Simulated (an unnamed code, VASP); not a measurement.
# TaN in VASP and in the unnamed code

```
CELL_PARAMETERS angstrom
3.02044 0.00000 0.00000
-1.51022 2.61578 0.00000
0.00000 0.00000 5.84802
ATOMIC_POSITIONS crystal
Ta 0.33333 0.66667 0.03049
Ta 0.66667 0.33333 0.53049
N 0.33333 0.66667 0.35451
N 0.66667 0.33333 0.85451
```

Alike in both runs: task single point; functional PBE; k mesh 18 × 18 × 8; occupations gaussian, width 0.15 eV; no spin polarisation.

|  | VASP | unnamed code |
| --- | --- | --- |
| version | VASP 6.6.1 | unnamed code |
| potentials or method | VASP PAW PBE potentials, release 64 (Ta_sv_GW, N) | scalar-relativistic, plane waves, PAW |
| plane-wave cutoff (eV) | 700 | 520 |
| valence electrons in the cell | 36 | 36 |

The unnamed code gave:

- gap on the k mesh at the Fermi level (eV): none
- rms of the force components (eV/Å): 0.108

Problem. Estimate VASP's values.

Solution. gap on the k mesh at the Fermi level (eV): none; rms of the force components (eV/Å): 0.120.

Atom by atom the forces differ by 0.012 eV/Å (rms over components). A gap of «none» marks a metal or a gap that the smearing closes.

Spin-orbit coupling is off throughout.

Time and hardware:

|  | VASP | unnamed code |
| --- | --- | --- |
| wall time | not given | 20 s |
| run on | 1 core | 2 threads |
| processor | Intel Xeon Platinum 8488C (Sapphire Rapids) | Arm Neoverse N1 |
| launch command | `mpirun -np 1 vasp_std > vasp.out` | `dft run input.yaml --threads 2 --pin off --max-ram 4096MiB --backend cpu --events-out ev --progress --plain --runs-dir out` |

Each run was timed once on a host shared with other jobs, which can slow it. A run may also have computed things that aren't shown. The unnamed code was a development build.
